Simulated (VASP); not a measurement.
# CsI (Pm-3m) in VASP: notebook

Aim: see how the results for CsI move with the level of theory and the settings. Levels: PBE, RPBE. Tasks: single point, relaxation of cell and atoms.

Program: VASP 6.6.1. These are calculated values, not measurements. Logs are shortened: lines on timing, memory, paths and dates and some standing lists are left out, and cuts for length are marked.

**1. The cell of the first run**

The structure is cubic, space group Pm-3m (No. 221). Conventional cell: a = 4.666 Å, b = 4.666 Å, c = 4.666 Å, α = 90.00°, β = 90.00°, γ = 90.00°. Within 5.3 Å of Cs (site symmetry m-3m) lie 8 I at 4.04 Å and 6 Cs at 4.67 Å. Within 5.3 Å of I (site symmetry m-3m) lie 8 Cs at 4.04 Å and 6 I at 4.67 Å.

**2. Single point, PBE**

File INCAR:

```
ALGO     = Normal         # electronic algorithm
EDIFF    = 1E-6           # SCF threshold, eV
ENCUT    = 500            # plane-wave cutoff, eV
GGA      = PE             # functional
GGA_COMPAT= F            
ISIF     = 2              # what is computed and relaxed
ISMEAR   = -1             # smearing method
LASPH    = T              # aspherical terms in the spheres
LCHARG   = F              # write CHGCAR
LREAL    = F              # projectors in reciprocal space
LWAVE    = F              # write WAVECAR
NBANDS   = 15             # bands
NELM     = 120            # most SCF steps
PREC     = Accurate       # precision mode
SIGMA    = 0.05           # smearing width, eV
```

File KPOINTS:

```
k-points
0
Gamma
  6 6 6
```

File POSCAR:

```
CsI
1.0
    4.6660151882      0.0000000000      0.0000000000
    0.0000000000      4.6660151882      0.0000000000
    0.0000000000      0.0000000000      4.6660151882
Cs I
1 1
Direct
    0.0000000000      0.0000000000      0.0000000000
    0.5000000000      0.5000000000      0.5000000000
```

Potentials or basis: VASP PAW PBE potentials, release 64 (Cs_sv, I).

Started as:

```bash
$ cat potpaw_PBE.64/Cs_sv/POTCAR potpaw_PBE.64/I/POTCAR > POTCAR
$ mpirun -np 1 vasp_std > vasp.out
```

OUTCAR:

```text
EDIFF = 1E-6
   ENCUT = 500
   GGA = PE
   ISIF = 2
   ISMEAR = -1
   LASPH = T
   LREAL = F
   NELM = 120
   PREC = Accurate

 ion  position               nearest neighbor table
   1  0.000  0.000  0.000-
   2  0.500  0.500  0.500-

  LATTYP: Found a simple cubic cell.
 ALAT       =     4.6660151882

  Lattice vectors:

 A1 = (   4.6660151882,   0.0000000000,   0.0000000000)
 A2 = (   0.0000000000,   4.6660151882,   0.0000000000)
 A3 = (   0.0000000000,   0.0000000000,   4.6660151882)

Analysis of symmetry for initial positions (statically):
=====================================================================
 Subroutine PRICEL returns:
 Original cell was already a primitive cell.

 Routine SETGRP: Setting up the symmetry group for a
 simple cubic supercell.

 Subroutine GETGRP returns: Found 48 space group operations
 (whereof 48 operations were pure point group operations)
 out of a pool of 48 trial point group operations.

The static configuration has the point symmetry O_h .

Analysis of symmetry for dynamics (positions and initial velocities):
=====================================================================
 Subroutine PRICEL returns:
 Original cell was already a primitive cell.

 Routine SETGRP: Setting up the symmetry group for a
 simple cubic supercell.

 Subroutine GETGRP returns: Found 48 space group operations
 (whereof 48 operations were pure point group operations)
 out of a pool of 48 trial point group operations.

The dynamic configuration has the point symmetry O_h .

 Subroutine INISYM returns: Found 48 space group operations
 (whereof 48 operations are pure point group operations),
 and found     1 'primitive' translations

----------------------------------------------------------------------------------------

                                     Primitive cell

  volume of cell :     101.5871

  direct lattice vectors                    reciprocal lattice vectors
     4.666015188  0.000000000  0.000000000     0.214315633  0.000000000  0.000000000
     0.000000000  4.666015188  0.000000000     0.000000000  0.214315633  0.000000000
     0.000000000  0.000000000  4.666015188     0.000000000  0.000000000  0.214315633

  length of vectors
     4.666015188  4.666015188  4.666015188     0.214315633  0.214315633  0.214315633

  position of ions in fractional coordinates (direct lattice)
     0.000000000  0.000000000  0.000000000
     0.500000000  0.500000000  0.500000000

  ion indices of the primitive-cell ions
   primitive index   ion index
                 1           1
                 2           2

----------------------------------------------------------------------------------------

 KPOINTS: k-points

Automatic generation of k-mesh.
 Grid dimensions read from file:
 generate k-points for:    6    6    6

 Generating k-lattice:

  Cartesian coordinates                     Fractional coordinates (reciprocal lattice)
     0.035719272  0.000000000  0.000000000     0.166666667  0.000000000  0.000000000
     0.000000000  0.035719272  0.000000000     0.000000000  0.166666667  0.000000000
     0.000000000  0.000000000  0.035719272     0.000000000  0.000000000  0.166666667

  Length of vectors
     0.035719272  0.035719272  0.035719272

  Shift w.r.t. Gamma in fractional coordinates (k-lattice)
     0.000000000  0.000000000  0.000000000

 Subroutine IBZKPT returns following result:
 ===========================================

 Found     20 irreducible k-points:

 Following reciprocal coordinates:
            Coordinates               Weight
  0.000000  0.000000  0.000000      1.000000
  0.166667  0.000000  0.000000      6.000000
  0.333333  0.000000  0.000000      6.000000
  0.500000  0.000000  0.000000      3.000000
  0.166667  0.166667  0.000000     12.000000
  0.333333  0.166667  0.000000     24.000000
[... 12 lines left out ...]
  0.500000  0.500000  0.333333      6.000000
  0.500000  0.500000  0.500000      1.000000
   k-points           NKPTS =     20   k-points in BZ     NKDIM =     20   number of bands    NBANDS=     15
   number of dos      NEDOS =    301   number of ions     NIONS =      2
   total plane-waves  NPLWV =  46656
   dimension x,y,z NGX =    36 NGY =   36 NGZ =   36
   dimension x,y,z NGXF=    72 NGYF=   72 NGZF=   72
   ions per type =               1   1
   NGX,Y,Z   is equivalent  to a cutoff of  12.83, 12.83, 12.83 a.u.
   NGXF,Y,Z  is equivalent  to a cutoff of  25.65, 25.65, 25.65 a.u.
 SYSTEM =  unknown system
   PREC   = accura    normal or accurate (medium, high low for compatibility)
   ISTART =      0    job   : 0-new  1-cont  2-samecut
   ICHARG =      2    charge: 1-file 2-atom 10-const
   ISPIN  =      1    spin polarized calculation?
   LNONCOLLINEAR =      F non collinear calculations
   LSORBIT =      F    spin-orbit coupling
   LASPH  =      T    aspherical Exc in radial PAW
   ENCUT  =  500.0 eV  36.75 Ry    6.06 a.u.   8.51  8.51  8.51*2*pi/ulx,y,z
   NELM   =    120;   NELMIN=  2; NELMDL= -5     # of ELM steps
   EDIFF  = 0.1E-05   stopping-criterion for ELM
   LREAL  =      F    real-space projection
   EDIFFG = 0.1E-04   stopping-criterion for IOM
   NSW    =      0    number of steps for IOM
   IBRION =     -1    ionic relax: 0-MD 1-quasi-New 2-CG
   NFREE  =      0    steps in history (QN), initial steepest desc. (CG)
   ISIF   =      2    stress and relaxation
   ISYM   =      2    0-nonsym 1-usesym 2-fastsym
   POTIM  = 0.5000    time-step for ionic-motion
   TEBEG  =    0.0;   TEEND  =   0.0 temperature during run
   PSTRESS=    0.0 pullay stress
   NELECT =      16.0000    total number of electrons
   NUPDOWN=      -1.0000    fix difference up-down
   EMIN   =  10.00;   EMAX   =-10.00  energy-range for DOS
   EFERMI =   0.00;   METHOD = LEGACY
   ISMEAR =    -1;   SIGMA  =   0.05  broadening in eV -4-tet -1-fermi 0-gaus
   EFERMI_NEDOS =   21; number of points for ismear=-14 and -15
   IALGO  =     38    algorithm
   IMIX   =      4    mixing-type and parameters
     AMIX     =   0.40;   BMIX     =  1.00
     AMIX_MAG =   1.60;   BMIX_MAG =  1.00
  volume/ion in A,a.u.               =      50.79       342.77
  Fermi-wavevector in a.u.,A,eV,Ry     =   0.884101  1.670709 10.634790  0.781635
  Thomas-Fermi vector in A             =   2.004956
   LORBIT       =      0    0 simple, 1 ext, 2 COOP (PROOUT), +10 PAW based schemes
   GGA     = PE    functional components
   LHFCALC =     F    Hartree Fock is set to
   AEXX    =    0.0000 exact exchange contribution
   IVDW    =     0    specifies the selected vdW correction
   LEPSILON=     F    determine dielectric tensor
   LRPA    =     F    only Hartree local field effects (RPA)
 non-spin polarized calculation
  energy-cutoff  :      500.00
  volume of cell :      101.59
 maximum number of plane-waves:      2601
 NGX is ok and might be reduce to    36
   NGX = 17   NGY = 17   NGZ = 17

 number of electron      15.9999999 magnetization

 Free energy of the ion-electron system (eV)
  ---------------------------------------------------
  ext. energy  EPLUGINS =         0.00000000
  ---------------------------------------------------
  free energy    TOTEN  =        -5.44282686 eV

  energy without entropy =       -5.44282686  energy(sigma->0) =       -5.44282686

 E-fermi :   1.4980     XC(G=0):  -7.4957

 val. band max:        0.4451015675   @ k =   0.5000   0.5000   0.0000
 cond. band min:       4.1212180124   @ k =   0.0000   0.0000   0.0000
 fundamental gap:      3.6761164450
 Fermi energy:         1.4980244609

 k-point     1 :       0.0000    0.0000    0.0000
  band No.  band energies     occupation
      1     -20.0333      2.00000
      2     -10.1175      2.00000
      3      -6.7416      2.00000
      4      -6.7416      2.00000
      5      -6.7416      2.00000
      6       0.3488      2.00000
      7       0.3488      2.00000
      8       0.3488      2.00000
      9       4.1212      0.00000
     10       4.7137      0.00000
     11       4.7137      0.00000
     12       8.0641      0.00000
     13       8.0641      0.00000
     14       8.0641      0.00000
     15      10.4366      0.00000

 k-point     2 :       0.1667    0.0000    0.0000
  band No.  band energies     occupation
      1     -20.0288      2.00000
      2     -10.1171      2.00000
      3      -6.7778      2.00000
      4      -6.7296      2.00000
      5      -6.7296      2.00000
      6      -0.0685      2.00000
      7       0.3212      2.00000
      8       0.3212      2.00000
      9       4.6735      0.00000
     10       4.8706      0.00000
     11       5.2474      0.00000
     12       7.9874      0.00000
     13       7.9874      0.00000
     14       8.1797      0.00000
     15       9.3474      0.00000

 k-point     3 :       0.3333    0.0000    0.0000
  band No.  band energies     occupation
      1     -20.0197      2.00000
      2     -10.1181      2.00000
      3      -6.8417      2.00000
      4      -6.7053      2.00000
      5      -6.7053      2.00000
      6      -0.7032      2.00000
      7       0.2641      2.00000
      8       0.2641      2.00000
      9       5.2986      0.00000
     10       5.8012      0.00000
     11       6.3946      0.00000
     12       7.9813      0.00000
     13       7.9976      0.00000
     14       7.9976      0.00000
     15       8.4639      0.00000
[... 271 lines left out ...]
 k-point    19 :       0.5000    0.5000    0.3333
  band No.  band energies     occupation
      1     -19.9864      2.00000
      2      -9.9105      2.00000
      3      -6.9730      2.00000
      4      -6.9730      2.00000
      5      -6.8819      2.00000
      6      -0.6274      2.00000
      7      -0.6274      2.00000
      8      -0.4750      2.00000
      9       6.4013      0.00000
     10       6.9878      0.00000
     11       6.9878      0.00000
     12       7.3188      0.00000
     13       8.6475      0.00000
     14       8.6475      0.00000
     15       9.8691      0.00000

 k-point    20 :       0.5000    0.5000    0.5000
  band No.  band energies     occupation
      1     -19.9824      2.00000
      2      -9.8888      2.00000
      3      -6.9515      2.00000
      4      -6.9515      2.00000
      5      -6.9515      2.00000
      6      -0.7124      2.00000
      7      -0.7124      2.00000
      8      -0.7124      2.00000
      9       7.4193      0.00000
     10       7.4193      0.00000
     11       7.4193      0.00000
     12       8.0121      0.00000
     13       8.0121      0.00000
     14       8.0121      0.00000
     15       9.9076      0.00000

------------------------ aborting loop because EDIFF is reached ----------------------------------------

  FORCE on cell =-STRESS in cart. coord.  units (eV):
  Direction    XX          YY          ZZ          XY          YZ          ZX
  --------------------------------------------------------------------------------------
  -------------------------------------------------------------------------------------
  Total        0.0172312      0.0172312      0.0172312     -0.0000000     -0.0000000      0.0000000
  in kB        0.2717612      0.2717612      0.2717612     -0.0000000     -0.0000000      0.0000000
  external PRESSURE =       0.2717612 kB  Pullay stress =       0.0000000 kB

 VOLUME and BASIS-vectors are now :
 -----------------------------------------------------------------------------
  energy-cutoff  :      500.00
  volume of cell :      101.59
      direct lattice vectors                 reciprocal lattice vectors
     4.666015188  0.000000000  0.000000000     0.214315633  0.000000000  0.000000000
     0.000000000  4.666015188  0.000000000     0.000000000  0.214315633  0.000000000
     0.000000000  0.000000000  4.666015188     0.000000000  0.000000000  0.214315633

 POSITION                                       TOTAL-FORCE (eV/Angst)
 -----------------------------------------------------------------------------------
      0.00000      0.00000      0.00000         0.000000      0.000000      0.000000
      2.33301      2.33301      2.33301         0.000000      0.000000      0.000000
 -----------------------------------------------------------------------------------
    total drift:                               -0.000000      0.000000      0.000000

  FREE ENERGIE OF THE ION-ELECTRON SYSTEM (eV)
  ---------------------------------------------------
  free  energy   TOTEN  =        -5.4428268567 eV

  energy  without entropy=       -5.4428268566  energy(sigma->0) =       -5.44282686
```

It took 35 s on 1 thread of AMD EPYC 7R43 (Zen 3), shared host; peak memory 0.18 GiB.

Results:

```yaml
Free_energy: -5.4428 eV
Pressure: 0.0 GPa
Band_gap_on_the_k_mesh: 3.68 eV (least direct gap 3.77 eV)
```

Levels at points of the mesh, in eV from the valence-band top:
```csv
k point,band 6,band 7,band 8,band 9,band 10,band 11
"(0.00, 0.00, 0.00)",-0.10,-0.10,-0.10,3.68,4.27,4.27
"(0.50, 0.00, 0.00)",-1.41,-0.21,-0.21,5.21,6.22,6.44
"(0.50, 0.50, 0.00)",-0.81,-0.81,0.00,4.25,4.89,6.08
"(0.50, 0.50, 0.50)",-1.16,-1.16,-1.16,6.97,6.97,6.97
```

Caveat: spin-orbit coupling is left out, which moves the levels of the heavy elements. A k mesh can miss the band edges.

(Continued in part 2 of 2.)
